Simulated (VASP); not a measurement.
# CmAs (Fm-3m) in VASP: notebook

CmAs is run at these levels: PBE+U; tasks: single point.

Program: VASP 6.6.1. These are calculated values, not measurements. Logs are shortened: lines on timing, memory, paths and dates and some standing lists are left out, and cuts for length are marked.

### 1 The cell of the first run

It takes space group Fm-3m (No. 225, cubic). Conventional cell: a = 5.941 Å, b = 5.941 Å, c = 5.941 Å, α = 90.00°, β = 90.00°, γ = 90.00°. Within 3.9 Å of Cm (site symmetry m-3m) lie 6 As at 2.97 Å. As (site symmetry m-3m) has 6 Cm at 2.97 Å within 3.9 Å.

### 2 Single point, PBE+U, collinear spin

INCAR reads:

```
SYSTEM = CmAs
ALGO = Normal ; EDIFF = 1E-6
ENCUT = 500 ; GGA = PE
GGA_COMPAT = .FALSE. ; ISIF = 2
ISMEAR = 0 ; ISPIN = 2
LASPH = .TRUE. ; LCHARG = .FALSE.
LDAU = .TRUE. ; LDAUJ = 0 0
LDAUL = 3 -1 ; LDAUPRINT = 1
LDAUTYPE = 2 ; LDAUU = 2 0
LMAXMIX = 6 ; LORBIT = 11
LREAL = .FALSE. ; LWAVE = .FALSE.
MAGMOM = 7.47 -0.13 ; NBANDS = 22
NELM = 200 ; PREC = Accurate
SIGMA = 0.05
```

KPOINTS reads:

```
k-points
0
G
  6 6 6
  0 0 0
```

POSCAR reads:

```
CmAs
1.0
    0.0000000000      2.9704763566      2.9704763566
    2.9704763566      0.0000000000      2.9704763566
    2.9704763566      2.9704763566      0.0000000000
Cm As
1 1
Direct
    0.5000000000      0.5000000000      0.5000000000
    0.0000000000      0.0000000000      0.0000000000
```

Potentials or basis: VASP PAW PBE potentials, release 64 (Cm, As).

The run is started by

```console
> cat potpaw_PBE.64/Cm/POTCAR potpaw_PBE.64/As/POTCAR > POTCAR
> mpirun -np 1 vasp_std > vasp.out
```

OUTCAR:

```text
SYSTEM = CmAs
   EDIFF = 1E-6
   ENCUT = 500
   GGA = PE
   ISIF = 2
   ISMEAR = 0
   ISPIN = 2
   LASPH = .TRUE.
   LORBIT = 11
   LREAL = .FALSE.
   NELM = 200
   PREC = Accurate

 ion  position               nearest neighbor table
   1  0.500  0.500  0.500-   2 2.97   2 2.97   2 2.97   2 2.97   2 2.97   2 2.97
   2  0.000  0.000  0.000-   1 2.97   1 2.97   1 2.97   1 2.97   1 2.97   1 2.97

  LATTYP: Found a face centered cubic cell.
 ALAT       =     5.9409527132

  Lattice vectors:

 A1 = (   0.0000000000,   2.9704763566,   2.9704763566)
 A2 = (   2.9704763566,   0.0000000000,   2.9704763566)
 A3 = (   2.9704763566,   2.9704763566,   0.0000000000)

Analysis of symmetry for initial positions (statically):
=====================================================================
 Subroutine PRICEL returns:
 Original cell was already a primitive cell.

 Routine SETGRP: Setting up the symmetry group for a
 face centered cubic supercell.

 Subroutine GETGRP returns: Found 48 space group operations
 (whereof 48 operations were pure point group operations)
 out of a pool of 48 trial point group operations.

The static configuration has the point symmetry O_h .

Analysis of symmetry for dynamics (positions and initial velocities):
=====================================================================
 Subroutine PRICEL returns:
 Original cell was already a primitive cell.

 Routine SETGRP: Setting up the symmetry group for a
 face centered cubic supercell.

 Subroutine GETGRP returns: Found 48 space group operations
 (whereof 48 operations were pure point group operations)
 out of a pool of 48 trial point group operations.

The dynamic configuration has the point symmetry O_h .

Analysis of structural, dynamic, and magnetic symmetry:
=====================================================================
 Subroutine PRICEL returns:
 Original cell was already a primitive cell.

 Routine SETGRP: Setting up the symmetry group for a
[... 176 lines left out ...]
  o =  0.9848  v =  0.0000  0.0000 -0.0000  0.0000  0.7867 -0.0986  0.6094  0.0000  0.0000  0.0000  0.0000  0.0000  0.0000  0.0000      0.0000  0.0000  0.0000  0.0000  0.0000  0.0000  0.0000  0.0000  0.0000  0.0000  0.0000  0.0000  0.0000  0.0000
  o =  0.9848  v =  0.6124 -0.0000 -0.7906 -0.0000 -0.0000 -0.0000 -0.0000  0.0000  0.0000  0.0000  0.0000  0.0000  0.0000  0.0000      0.0000  0.0000  0.0000  0.0000  0.0000  0.0000  0.0000  0.0000  0.0000  0.0000  0.0000  0.0000  0.0000  0.0000
  o =  0.9848  v =  0.0000 -0.0000  0.0000 -0.0000 -0.0779 -0.9951 -0.0604  0.0000  0.0000  0.0000  0.0000  0.0000  0.0000  0.0000      0.0000  0.0000  0.0000  0.0000  0.0000  0.0000  0.0000  0.0000  0.0000  0.0000  0.0000  0.0000  0.0000  0.0000
  o =  0.9860  v =  0.0000  1.0000 -0.0000  0.0000 -0.0000 -0.0000 -0.0000  0.0000  0.0000  0.0000  0.0000  0.0000  0.0000  0.0000      0.0000  0.0000  0.0000  0.0000  0.0000  0.0000  0.0000  0.0000  0.0000  0.0000  0.0000  0.0000  0.0000  0.0000

 number of electron      23.0000001 magnetization       6.9742119

 Free energy of the ion-electron system (eV)
  ---------------------------------------------------
  ext. energy  EPLUGINS =         0.00000000
  ---------------------------------------------------
  free energy    TOTEN  =       -24.79755188 eV

  energy without entropy =      -24.79662276  energy(sigma->0) =      -24.79708732

 E-fermi :   7.1886     XC(G=0): -10.4359

 val. band max:        7.1429489115   @ k =   0.5000   0.5000   0.0000
 cond. band min:       7.2056463808   @ k =   0.1667   0.1667   0.0000
 fundamental gap:      0.0626974694
 Fermi energy:         7.1886165427

 spin component 1

 k-point     1 :       0.0000    0.0000    0.0000
  band No.  band energies     occupation
      1     -44.6914      1.00000
      2     -14.3890      1.00000
      3     -14.3890      1.00000
      4     -14.3890      1.00000
      5      -3.7738      1.00000
      6       3.2995      1.00000
[... 389 lines left out ...]
     21      14.2483      0.00000
     22      16.8510      0.00000
 Fermi energy:         7.1886165427

 spin component 2

 k-point     1 :       0.0000    0.0000    0.0000
  band No.  band energies     occupation
      1     -40.9292      1.00000
      2     -11.6395      1.00000
      3     -11.6395      1.00000
      4     -11.6395      1.00000
      5      -3.7508      1.00000
      6       6.8357      1.00000
[... 389 lines left out ...]
     21      15.1856      0.00000
     22      17.6986      0.00000

------------------------ aborting loop because EDIFF is reached ----------------------------------------

  FORCE on cell =-STRESS in cart. coord.  units (eV):
  Direction    XX          YY          ZZ          XY          YZ          ZX
  --------------------------------------------------------------------------------------
  -------------------------------------------------------------------------------------
  Total        0.0878951      0.0878951      0.0878951     -0.0000000      0.0000000     -0.0000000
  in kB        2.6863783      2.6863783      2.6863783     -0.0000000      0.0000000     -0.0000000
  external PRESSURE =       2.6863783 kB  Pullay stress =       0.0000000 kB

 VOLUME and BASIS-vectors are now :
 -----------------------------------------------------------------------------
  energy-cutoff  :      500.00
  volume of cell :       52.42
      direct lattice vectors                 reciprocal lattice vectors
     0.000000000  2.970476357  2.970476357    -0.168323171  0.168323171  0.168323171
     2.970476357  0.000000000  2.970476357     0.168323171 -0.168323171  0.168323171
     2.970476357  2.970476357  0.000000000     0.168323171  0.168323171 -0.168323171

 POSITION                                       TOTAL-FORCE (eV/Angst)
 -----------------------------------------------------------------------------------
      2.97048      2.97048      2.97048        -0.000000     -0.000000      0.000000
      0.00000      0.00000      0.00000         0.000000      0.000000     -0.000000
 -----------------------------------------------------------------------------------
    total drift:                               -0.000000     -0.000000      0.000000

  FREE ENERGIE OF THE ION-ELECTRON SYSTEM (eV)
  ---------------------------------------------------
  free  energy   TOTEN  =       -24.7975518753 eV

  energy  without entropy=      -24.7966227603  energy(sigma->0) =      -24.79708732

 total charge

# of ion       s       p       d       f       tot
--------------------------------------------------
    1        2.153   6.258   0.722   6.977  16.110
    2        1.207   1.638   0.016   0.000   2.861
--------------------------------------------------
tot          3.361   7.896   0.738   6.977  18.971

 magnetization (x)

# of ion       s       p       d       f       tot
--------------------------------------------------
    1        0.020  -0.108   0.148   6.769   6.828
    2       -0.011  -0.103   0.007   0.000  -0.108
--------------------------------------------------
tot          0.009  -0.211   0.155   6.769   6.721
```

OSZICAR:

```text
N       E                     dE             d eps       ncg     rms          rms(c)
DAV:   1     0.161724574865E+03    0.16172E+03   -0.10147E+04  1408   0.125E+03
DAV:   2     0.135439020704E+01   -0.16037E+03   -0.15023E+03  1628   0.265E+02
[... 25 lines left out ...]
DAV:  28    -0.247985378235E+02    0.10596E-02   -0.12010E-03  2024   0.178E-01    0.138E+00
DAV:  29    -0.247982394375E+02    0.29839E-03   -0.31012E-04  2352   0.135E-01    0.108E+00
DAV:  30    -0.247975883213E+02    0.65112E-03   -0.12699E-03  1904   0.225E-01    0.218E-01
DAV:  31    -0.247975523990E+02    0.35922E-04   -0.17198E-04  2128   0.847E-02    0.454E-02
DAV:  32    -0.247975519507E+02    0.44827E-06   -0.10962E-05  1872   0.173E-02    0.152E-02
DAV:  33    -0.247975518753E+02    0.75412E-07   -0.56585E-07  1058   0.584E-03
   1 F= -.24797552E+02 E0= -.24797087E+02  d E =-.929115E-03  mag=     6.9741
```

Wall time 3.6 min (1 thread of Intel Xeon 8259CL, shared host); peak memory 0.24 GiB.

Results:

| Item | Value |
| --- | --- |
| Free energy | -24.7976 eV |
| Pressure | 0.3 GPa |
| Band gap on the k mesh | zero (filled and empty bands overlap) |
| Net moment | 6.97 μB per cell |
| Site moments | Cm +6.83; As -0.11 μB |
| Valence electrons inside the program's atomic spheres | Cm 16.11; As 2.86 |

Eigenvalues of the final occupation matrices:
| site | spin | trace | eigenvalues |
| --- | --- | --- | --- |
| site 1 f | 1 | 6.89 | 0.98 0.98 0.98 0.98 0.98 0.98 0.99 |
| site 1 f | 2 | 0.11 | 0.00 0.01 0.01 0.01 0.03 0.03 0.03 |

Caveat: the magnetic or orbital state may not be the lowest; spin-orbit coupling is left out, which moves the levels of the heavy elements; the U is typed as a test and isn't derived for this compound.

(Part 1 of 2 ends here.)

The gap in the log of VASP goes by the Fermi energy; the results here count the filled bands.